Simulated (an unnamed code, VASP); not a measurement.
**AsPt: VASP beside the unnamed code**

```
CELL_PARAMETERS angstrom
-0.00270 2.85550 2.80156
2.77525 0.00829 2.79057
2.76685 2.83610 0.01670
ATOMIC_POSITIONS crystal
Pt 0.99778 0.99941 0.99754
As 0.25222 0.25059 0.25246
```

Change from the starting cell: all atoms moved at random (sigma 0.03 Å), cell strained at random (1 %).

Alike in both runs: task single point; functional PBE; k mesh 12 × 12 × 12; occupations gaussian, width 0.05 eV; no spin polarisation.

|  | VASP | unnamed code |
| --- | --- | --- |
| version | VASP 6.6.1 | unnamed code |
| potentials or method | VASP PAW PBE potentials, release 64 (Pt, As), cutoff 520 eV | scalar-relativistic, plane waves, PAW |
| valence electrons in the cell | 15 | 33 |

The unnamed code gave:

```
gap on the k mesh at the Fermi level (eV)                     : none
pressure (GPa)                                                : 1.6
traceless stress, the component that is largest in VASP (GPa) : -1.35
rms of the force components (eV/Å)                            : 0.234
```

Problem. Estimate VASP's values.

Solution. gap on the k mesh at the Fermi level (eV): none; pressure (GPa): 1.6; traceless stress, the component that is largest in VASP (GPa): -1.36; rms of the force components (eV/Å): 0.236.

Atom by atom the forces differ by 0.001 eV/Å (rms over components). A gap of «none» marks a metal or a gap that the smearing closes. VASP's potentials hold 15 valence electrons a cell and the unnamed code's 33, so a difference there can come from the potentials and not from the codes.

Spin-orbit coupling is off throughout.

Cost of the runs:

|  | VASP | unnamed code |
| --- | --- | --- |
| wall time | not given | 32 s |
| run on | 1 core | 2 threads |
| processor | Intel Xeon 6975P-C (Granite Rapids) | Arm Neoverse V2 |
| launch command | `mpirun -np 1 vasp_std > vasp.out` | `dft run input.yaml --threads 2 --pin off --max-ram 2662MiB --backend cpu --events-out ev --progress --plain --runs-dir out` |

Each time is that of a single run on a shared host, so it is rough. A run may also have computed things that aren't shown. The unnamed code was a development build. These times show the scale of the cost.
